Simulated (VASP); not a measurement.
# Ga2SbP (P-4m2) in VASP: single point with PBE

Aim: the single point of Ga2SbP with PBE.

All numbers are computed with VASP 6.6.1; they aren't measurements. Logs are shortened: lines on timing, memory, paths and dates and some standing lists are left out, and cuts for length are marked.

### Step 1. The cell of the first run

The structure is tetragonal, space group P-4m2 (No. 115). The conventional cell has a = 4.093 Å, b = 4.093 Å, c = 5.714 Å, α = 90.00°, β = 90.00°, γ = 90.00°. P (site symmetry -4m2) has 4 Ga at 2.41 Å within 3.2 Å. Ga (site symmetry 2mm) has 2 P at 2.41 Å and 2 Sb at 2.58 Å within 3.2 Å. Sb (site symmetry -4m2) has 4 Ga at 2.58 Å within 3.4 Å.

### Step 2. Single point, PBE (uniaxial z strain -1.6%)

INCAR reads:

```
SYSTEM = Ga2SbP
PREC = Accurate
ENCUT = 520
EDIFF = 1E-6
ISMEAR = -1
SIGMA = 0.02
LREAL = .False.
LASPH = .True.
NELM = 100
ALGO = Normal
ISIF = 2
LWAVE = .False.
LCHARG = .True.
GGA = PE
LELF = .True.
LVHAR = .True.
NBANDS = 26
```

KPOINTS reads:

```
Automatic mesh
0
Gamma
  6 6 4
  0 0 0
```

POSCAR reads:

```
Ga2SbP
1.0
    4.0926218735      0.0000000000      0.0000000000
    0.0000000000      4.0926218735      0.0000000000
    0.0000000000      0.0000000000      5.7135384487
P Ga Sb
1 2 1
Direct
    0.0000000000      0.0000000000      0.0000000000
    0.0000000000      0.5000000000      0.7763839162
    0.5000000000      0.0000000000      0.2236160838
    0.5000000000      0.5000000000      0.5000000000
```

Potentials or basis: VASP PAW PBE potentials, release 64 (P, Ga_d, Sb).

On the command line:

```sh
cat potpaw_PBE.64/P/POTCAR potpaw_PBE.64/Ga_d/POTCAR potpaw_PBE.64/Sb/POTCAR > POTCAR
mpirun -np 1 vasp_std > vasp.out
```

OUTCAR:

```text
SYSTEM = Ga2SbP
   PREC = Accurate
   ENCUT = 520
   EDIFF = 1E-6
   ISMEAR = -1
   LREAL = .False.
   LASPH = .True.
   NELM = 100
   ISIF = 2
   GGA = PE

 ion  position               nearest neighbor table
   1  0.000  0.000  0.000-   2 2.41   3 2.41   2 2.41   3 2.41
   2  0.000  0.500  0.776-   1 2.41   1 2.41   4 2.58   4 2.58
   3  0.500  0.000  0.224-   1 2.41   1 2.41   4 2.58   4 2.58
   4  0.500  0.500  0.500-   2 2.58   3 2.58   3 2.58   2 2.58

  LATTYP: Found a simple tetragonal cell.
 ALAT       =     4.0926218735
 C/A-ratio  =     1.3960582300

  Lattice vectors:

 A1 = (   4.0926218735,   0.0000000000,   0.0000000000)
 A2 = (   0.0000000000,   4.0926218735,   0.0000000000)
 A3 = (   0.0000000000,   0.0000000000,   5.7135384487)

Analysis of symmetry for initial positions (statically):
=====================================================================
 Subroutine PRICEL returns:
 Original cell was already a primitive cell.

 Routine SETGRP: Setting up the symmetry group for a
 simple tetragonal supercell.

 Subroutine GETGRP returns: Found  8 space group operations
 (whereof  8 operations were pure point group operations)
 out of a pool of 16 trial point group operations.

The static configuration has the point symmetry D_2d.

Analysis of symmetry for dynamics (positions and initial velocities):
=====================================================================
 Subroutine PRICEL returns:
 Original cell was already a primitive cell.

 Routine SETGRP: Setting up the symmetry group for a
 simple tetragonal supercell.

 Subroutine GETGRP returns: Found  8 space group operations
 (whereof  8 operations were pure point group operations)
 out of a pool of 16 trial point group operations.

The dynamic configuration has the point symmetry D_2d.

 Subroutine INISYM returns: Found  8 space group operations
 (whereof  8 operations are pure point group operations),
 and found     1 'primitive' translations

----------------------------------------------------------------------------------------

                                     Primitive cell

  volume of cell :      95.6992

  direct lattice vectors                    reciprocal lattice vectors
     4.092621873  0.000000000  0.000000000     0.244342143  0.000000000  0.000000000
     0.000000000  4.092621873  0.000000000     0.000000000  0.244342143  0.000000000
     0.000000000  0.000000000  5.713538449     0.000000000  0.000000000  0.175022888

[... 80 lines left out ...]
   ICHARG =      2    charge: 1-file 2-atom 10-const
   ISPIN  =      1    spin polarized calculation?
   LNONCOLLINEAR =      F non collinear calculations
   LSORBIT =      F    spin-orbit coupling
   LASPH  =      T    aspherical Exc in radial PAW
   ENCUT  =  520.0 eV  38.22 Ry    6.18 a.u.   7.61  7.61 10.62*2*pi/ulx,y,z
   NELM   =    100;   NELMIN=  2; NELMDL= -5     # of ELM steps
   EDIFF  = 0.1E-05   stopping-criterion for ELM
   LREAL  =      F    real-space projection
   EDIFFG = 0.1E-04   stopping-criterion for IOM
   NSW    =      0    number of steps for IOM
   IBRION =     -1    ionic relax: 0-MD 1-quasi-New 2-CG
   NFREE  =      0    steps in history (QN), initial steepest desc. (CG)
   ISIF   =      2    stress and relaxation
   ISYM   =      2    0-nonsym 1-usesym 2-fastsym
   POTIM  = 0.5000    time-step for ionic-motion
   TEBEG  =    0.0;   TEEND  =   0.0 temperature during run
   PSTRESS=    0.0 pullay stress
   NELECT =      36.0000    total number of electrons
   NUPDOWN=      -1.0000    fix difference up-down
   EMIN   =  10.00;   EMAX   =-10.00  energy-range for DOS
   EFERMI =   0.00;   METHOD = LEGACY
   ISMEAR =    -1;   SIGMA  =   0.02  broadening in eV -4-tet -1-fermi 0-gaus
   EFERMI_NEDOS =   21; number of points for ismear=-14 and -15
   IALGO  =     38    algorithm
   IMIX   =      4    mixing-type and parameters
     AMIX     =   0.40;   BMIX     =  1.00
     AMIX_MAG =   1.60;   BMIX_MAG =  1.00
  volume/ion in A,a.u.               =      23.92       161.45
  Fermi-wavevector in a.u.,A,eV,Ry     =   1.181788  2.233255 19.002204  1.396623
  Thomas-Fermi vector in A             =   2.318055
   LORBIT       =      0    0 simple, 1 ext, 2 COOP (PROOUT), +10 PAW based schemes
   GGA     = PE    functional components
   LHFCALC =     F    Hartree Fock is set to
   AEXX    =    0.0000 exact exchange contribution
   IVDW    =     0    specifies the selected vdW correction
   LEPSILON=     F    determine dielectric tensor
   LRPA    =     F    only Hartree local field effects (RPA)
 non-spin polarized calculation
  energy-cutoff  :      520.00
  volume of cell :       95.70
 maximum number of plane-waves:      2600
   NGX = 15   NGY = 15   NGZ = 21

 number of electron      36.0000031 magnetization

 Free energy of the ion-electron system (eV)
  ---------------------------------------------------
  ext. energy  EPLUGINS =         0.00000000
  ---------------------------------------------------
  free energy    TOTEN  =       -16.13143381 eV

  energy without entropy =      -16.13140505  energy(sigma->0) =      -16.13141943

 E-fermi :   5.2495     XC(G=0):  -9.5121

 val. band max:        5.1398621576   @ k =   0.0000   0.0000   0.0000
 cond. band min:       5.3450694925   @ k =   0.0000   0.0000   0.0000
 fundamental gap:      0.2052073349
 Fermi energy:         5.2494691921

 k-point     1 :       0.0000    0.0000    0.0000
  band No.  band energies     occupation
      1      -9.9843      2.00000
      2      -9.9115      2.00000
      3      -9.9115      2.00000
      4      -9.9009      2.00000
      5      -9.8649      2.00000
      6      -9.8649      2.00000
[... 685 lines left out ...]
     25      11.8299      0.00000
     26      12.6090      0.00000

 [... further k-points ...]
[... 5 lines left out ...]
  --------------------------------------------------------------------------------------
  -------------------------------------------------------------------------------------
  Total        1.7923352      1.7923352      2.3102789      0.0000000      0.0000000      0.0000000
  in kB       30.0069201     30.0069201     38.6782308      0.0000000      0.0000000      0.0000000
  external PRESSURE =      32.8973570 kB  Pullay stress =       0.0000000 kB

 VOLUME and BASIS-vectors are now :
 -----------------------------------------------------------------------------
  energy-cutoff  :      520.00
  volume of cell :       95.70
      direct lattice vectors                 reciprocal lattice vectors
     4.092621873  0.000000000  0.000000000     0.244342143  0.000000000  0.000000000
     0.000000000  4.092621873  0.000000000     0.000000000  0.244342143  0.000000000
     0.000000000  0.000000000  5.713538449     0.000000000  0.000000000  0.175022888

 POSITION                                       TOTAL-FORCE (eV/Angst)
 -----------------------------------------------------------------------------------
      0.00000      0.00000      0.00000         0.000000     -0.000000      0.000000
      0.00000      2.04631      4.43590         0.000000     -0.000000      0.069780
      2.04631      0.00000      1.27764         0.000000     -0.000000     -0.069780
      2.04631      2.04631      2.85677         0.000000      0.000000      0.000000
 -----------------------------------------------------------------------------------
    total drift:                                0.000000     -0.000000      0.000000

  FREE ENERGIE OF THE ION-ELECTRON SYSTEM (eV)
  ---------------------------------------------------
  free  energy   TOTEN  =       -16.1314338079 eV

  energy  without entropy=      -16.1314050533  energy(sigma->0) =      -16.13141943
```

stdout:

```text
POSCAR found type information on POSCAR P GaSb
 POSCAR found :  3 types and       4 ions
 scaLAPACK will be used
 LDA part: xc-table for (Slater+PW92), standard interpolation
 POSCAR, INCAR and KPOINTS ok, starting setup
 FFT: planning ... GRIDC
 FFT: planning ... GRID_SOFT
 FFT: planning ... GRID
 WAVECAR not read
 entering main loop
```

Wall time 1.8 min (1 thread of Intel Xeon 8259CL, shared host); peak memory 0.23 GiB.

What came out:

```yaml
Free_energy: -16.1314 eV
Pressure: 3.3 GPa
Largest_force: 0.070 eV/Å
Band_gap_on_the_k_mesh: 0.21 eV
```

Forces on the atoms (eV/Å):
```
P    0.000  0.000  0.000
Ga   0.000  0.000  0.070
Ga   0.000  0.000 -0.070
Sb   0.000  0.000  0.000
```

Caveat: the cell differs from its parent crystal (uniaxial z strain -1.6%); the cell stands under pressure; spin-orbit coupling is left out, which moves the levels of the heavy elements. A k mesh can miss the band edges.
